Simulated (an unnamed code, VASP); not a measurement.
# Two plane-wave programs on Li5Sc

File INCAR:

```
SYSTEM = Li5Sc
PREC = Accurate ; ENCUT = 600
EDIFF = 1E-7 ; ISMEAR = 0
SIGMA = 0.1 ; LREAL = .FALSE.
LASPH = .TRUE. ; NELM = 100
ALGO = Normal ; ISIF = 3
LWAVE = .FALSE. ; LCHARG = .FALSE.
GGA = PE ; IBRION = 2
NSW = 90 ; EDIFFG = -0.04
```

Contents of KPOINTS:

```
Automatic mesh
0
G
  6 6 4
  0 0 0
```

The input POSCAR:

```
Li5Sc
1.0
    4.9120188500      0.0000000000      0.0000000000
   -2.4560094200      4.2539331100      0.0000000000
    0.0000000000      0.0000000000      3.9518792500
Li Sc
5 1
Direct
    0.3333333300      0.6666666700      0.0000000000
    0.6666666700      0.3333333300      0.0000000000
    0.5000000000      0.0000000000      0.5000000000
    0.5000000000      0.5000000000      0.5000000000
    0.0000000000      0.5000000000      0.5000000000
    0.0000000000      0.0000000000      0.0000000000
```

Input for the unnamed code:

```yaml
crystal:
  lattice:
    - [4.91201885, 0.0, 0.0]
    - [-2.45600942, 4.25393311, 0.0]
    - [0.0, 0.0, 3.95187925]
  atoms:
    - { symbol: Li, position: [0.33333333, 0.66666667, 0.0] }
    - { symbol: Li, position: [0.66666667, 0.33333333, 0.0] }
    - { symbol: Li, position: [0.5, 0.0, 0.5] }
    - { symbol: Li, position: [0.5, 0.5, 0.5] }
    - { symbol: Li, position: [0.0, 0.5, 0.5] }
    - { symbol: Sc, position: [0.0, 0.0, 0.0] }
basis:
  ecutwfc: 420
kpoints:
  mp_grid: { grid: [6, 6, 4] }
hamiltonian:
  xc: pbe
scf:
  occupations: { method: gaussian, width: 0.1 }
  lower_state_search: "off"
output:
  forces: true
  stress: true
  eigenvalues: true
relax:
  adjacent_minimum: "off"
  f_tol: 0.04
  max_steps: 70
  cell: { stress_tol: 0.4 }
```

Change from the starting cell: species swapped into the YCo5 type (P6/mmm, No. 191).

Alike in both runs: task relaxation of cell and atoms; functional PBE; k mesh 6 × 6 × 4; occupations gaussian, width 0.1 eV; no spin polarisation.

```csv
,VASP,unnamed code
version,VASP 6.6.1,unnamed code
potentials or method,"VASP PAW PBE potentials, release 64 (Li_sv, Sc_sv), cutoff 600 eV","scalar-relativistic, plane waves, PAW"
valence electrons in the cell,26,26
```

The unnamed code gave:

* gap on the k mesh at the Fermi level, each at its own relaxed structure (eV): none
* relaxed volume (Å³/atom): 20.14
* relaxed cell length with the largest relative difference (Å): 4.559

Problem. Which values does VASP return?

Solution. gap on the k mesh at the Fermi level, each at its own relaxed structure (eV): none; relaxed volume (Å³/atom): 19.80; relaxed cell length with the largest relative difference (Å): 4.497.

A gap of «none» marks a metal or a gap that the smearing closes.

The k mesh is coarse, so the values compare programs but aren't converged. Noted on VASP's run: the cutoff is short for stress, so the pressure is rough; the volume moved by over 15 %.

Cost of the runs:

- unnamed code: 14 s of wall time on 1 thread of an Arm Neoverse V2, started by `dft run input.yaml --threads 1 --pin off --max-ram 2048MiB --backend cpu --events-out ev --progress --plain --runs-dir out`.

Each time is that of a single run on a shared host, so it is rough. The unnamed code's time covers its whole relaxation, of 6 steps. The unnamed code was a development build. These times show the scale of the cost.
